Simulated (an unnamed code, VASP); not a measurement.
SiB2: VASP beside the unnamed code

INCAR

```
  PREC = Accurate
  ENCUT = 520
  EDIFF = 1E-6
  ISMEAR = 0
  SIGMA = 0.2
  LREAL = False
  LASPH = True
  NELM = 60
  ALGO = Fast
  ISIF = 2
  LWAVE = False
  LCHARG = False
  GGA = PE
  NBANDS = 32
```

File KPOINTS:

```
regular mesh
0
Gamma
  6 6 4
```

Contents of POSCAR:

```
SiB2
1.0
    0.0000000000     -4.8063203823      0.0000000000
   -5.0733205060      2.4031601912      0.0015972929
    3.0027783773      0.0000000000     -4.8645621128
Si B
4 8
Direct
    0.8783956750      0.2621769262      0.2777064827
    0.1216043250      0.7378230738      0.7222935173
    0.6162187488      0.7378230738      0.7222935173
    0.3837812512      0.2621769262      0.2777064827
    0.7905788994      0.5811577987      0.9481957444
    0.5718857928      0.7722169716      0.1065764081
    0.2003311788      0.7722169716      0.1065764081
    0.2094211006      0.4188422013      0.0518042556
    0.4281142072      0.2277830284      0.8934235919
    0.7996688212      0.2277830284      0.8934235919
    0.9714587726      0.9429175452      0.3244477899
    0.0285412274      0.0570824548      0.6755522101
```

Input for the unnamed code:

```yaml
crystal:
  lattice:
    - [0.0, -4.8063203823, 0.0]
    - [-5.073320506, 2.4031601912, 0.0015972929]
    - [3.0027783773, 0.0, -4.8645621128]
  atoms:
    - { symbol: Si, position: [0.878395675, 0.2621769262, 0.2777064827] }
    - { symbol: Si, position: [0.121604325, 0.7378230738, 0.7222935173] }
    - { symbol: Si, position: [0.6162187488, 0.7378230738, 0.7222935173] }
    - { symbol: Si, position: [0.3837812512, 0.2621769262, 0.2777064827] }
    - { symbol: B, position: [0.7905788994, 0.5811577987, 0.9481957444] }
    - { symbol: B, position: [0.5718857928, 0.7722169716, 0.1065764081] }
    - { symbol: B, position: [0.2003311788, 0.7722169716, 0.1065764081] }
    - { symbol: B, position: [0.2094211006, 0.4188422013, 0.0518042556] }
    - { symbol: B, position: [0.4281142072, 0.2277830284, 0.8934235919] }
    - { symbol: B, position: [0.7996688212, 0.2277830284, 0.8934235919] }
    - { symbol: B, position: [0.9714587726, 0.9429175452, 0.3244477899] }
    - { symbol: B, position: [0.0285412274, 0.0570824548, 0.6755522101] }
basis:
  ecutwfc: 420
kpoints:
  mp_grid: { grid: [6, 6, 4] }
hamiltonian:
  xc: pbe
scf:
  occupations: { method: gaussian, width: 0.2 }
  lower_state_search: "off"
output:
  forces: true
  stress: true
  eigenvalues: true
```

Alike in both runs: task single point; functional PBE; k mesh 6 × 6 × 4; occupations gaussian, width 0.2 eV; no spin polarisation.

```csv
,VASP,unnamed code
version,VASP 6.6.1,unnamed code
potentials or method,"VASP PAW PBE potentials, release 64 (Si, B)","scalar-relativistic, plane waves, PAW"
plane-wave cutoff (eV),520,420
valence electrons in the cell,40,40
```

|  | VASP | unnamed code | unnamed code less VASP |
| --- | --- | --- | --- |
| gap on the k mesh at the Fermi level (eV) | none | none | - |
| pressure (GPa) | -0.1 | 0.0 | +0.09 |
| traceless stress, the component that is largest in VASP (GPa) | -0.19 | -0.20 | -0.006 |
| rms of the force components (eV/Å) | 0.023 | 0.023 | -0.0003 |

Atom by atom the forces differ by 0.003 eV/Å (rms over components). A gap of «none» marks a metal or a gap that the smearing closes.

Time and hardware:

|  | VASP | unnamed code |
| --- | --- | --- |
| wall time | not given | 20 s |
| run on | 1 core | 1 thread |
| processor | virtual AMD Turin | Intel Xeon at 2.5 GHz (Skylake/Cascade Lake) |
| launch command | `mpirun -np 1 vasp_std > vasp.out` | `dft run input.yaml --threads 1 --pin off --max-ram 2560MiB --backend cpu --events-out ev --progress --plain --runs-dir out` |

Each run was timed once on a shared host, so it is rough. A time includes anything else that the run computed. The unnamed code was a development build. These times show the scale of the cost.
